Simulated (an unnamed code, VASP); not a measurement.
## One calculation of Al5GaP6, two programs

Contents of INCAR:

```
ALGO = Normal ; EDIFF = 1E-7
EDIFFG = -0.04 ; ENCUT = 600
GGA = PE ; IBRION = 2
ISIF = 3 ; ISMEAR = 0
LASPH = T ; LCHARG = F
LREAL = F ; LWAVE = F
NELM = 60 ; NSW = 90
PREC = Accurate ; SIGMA = 0.1
```

File KPOINTS:

```
k-points
0
Gamma
  6 6 1
```

Contents of POSCAR:

```
Al5GaP6
1.0
    3.7111267600      0.0000000000      0.0000000000
    0.0000000000      3.7111267600      0.0000000000
    0.0000000000      0.0000000000     15.7449773800
Al Ga P
5 1 6
Direct
    0.5000000000      0.5000000000      0.8333333300
    0.0000000000      0.0000000000      0.6666666700
    0.5000000000      0.5000000000      0.5000000000
    0.0000000000      0.0000000000      0.3333333300
    0.5000000000      0.5000000000      0.1666666700
    0.0000000000      0.0000000000      0.0000000000
    0.5000000000      0.0000000000      0.7500000000
    0.0000000000      0.5000000000      0.5833333300
    0.5000000000      0.0000000000      0.4166666700
    0.0000000000      0.5000000000      0.2500000000
    0.5000000000      0.0000000000      0.0833333300
    0.0000000000      0.5000000000      0.9166666700
```

Input for the unnamed code:

```yaml
crystal:
  lattice:
    - [3.71112676, 0.0, 0.0]
    - [0.0, 3.71112676, 0.0]
    - [0.0, 0.0, 15.74497738]
  atoms:
    - { symbol: Al, position: [0.5, 0.5, 0.83333333] }
    - { symbol: Al, position: [0.0, 0.0, 0.66666667] }
    - { symbol: Al, position: [0.5, 0.5, 0.5] }
    - { symbol: Al, position: [0.0, 0.0, 0.33333333] }
    - { symbol: Al, position: [0.5, 0.5, 0.16666667] }
    - { symbol: Ga, position: [0.0, 0.0, 0.0] }
    - { symbol: P, position: [0.5, 0.0, 0.75] }
    - { symbol: P, position: [0.0, 0.5, 0.58333333] }
    - { symbol: P, position: [0.5, 0.0, 0.41666667] }
    - { symbol: P, position: [0.0, 0.5, 0.25] }
    - { symbol: P, position: [0.5, 0.0, 0.08333333] }
    - { symbol: P, position: [0.0, 0.5, 0.91666667] }
basis:
  ecutwfc: 420
kpoints:
  mp_grid: { grid: [6, 6, 1] }
hamiltonian:
  xc: pbe
scf:
  occupations: { method: gaussian, width: 0.1 }
  lower_state_search: "off"
output:
  forces: true
  stress: true
  eigenvalues: true
relax:
  adjacent_minimum: "off"
  f_tol: 0.04
  max_steps: 70
  cell: { stress_tol: 0.4 }
```

Alike in both runs: task relaxation of cell and atoms; functional PBE; k mesh 6 × 6 × 1; occupations gaussian, width 0.1 eV; no spin polarisation.

|  | VASP | unnamed code |
| --- | --- | --- |
| version | VASP 6.6.1 | unnamed code |
| potentials or method | VASP PAW PBE potentials, release 64 (Al, Ga_d, P), cutoff 600 eV | scalar-relativistic, plane waves, PAW |
| valence electrons in the cell | 58 | 58 |

The unnamed code gave:

* gap on the k mesh at the Fermi level, each at its own relaxed structure (eV): 1.62
* relaxed volume (Å³/atom): 20.85
* relaxed length of the cell vector where the two differ most in proportion (Å): 3.895

Question: What did VASP give for the same quantities?

Answer: gap on the k mesh at the Fermi level, each at its own relaxed structure (eV): 1.62; relaxed volume (Å³/atom): 20.83; relaxed length of the cell vector where the two differ most in proportion (Å): 3.892.

Noted on VASP's run: the volume moved by over 15 %.

Time and hardware:

|  | unnamed code | VASP |
| --- | --- | --- |
| wall time | 48 s | not given |
| run on | 1 thread | 1 core |
| processor | Arm Neoverse V2 | Intel Xeon 8259CL |
| launch command | `dft run input.yaml --threads 1 --pin off --max-ram 2560MiB --backend cpu --events-out ev --progress --plain --runs-dir out` | `mpirun -np 1 vasp_std > vasp.out` |

Each time is that of a single run on a shared host, so it is rough. The unnamed code's time covers its whole relaxation, of 5 steps. The unnamed code was a development build. These times show the scale of the cost.
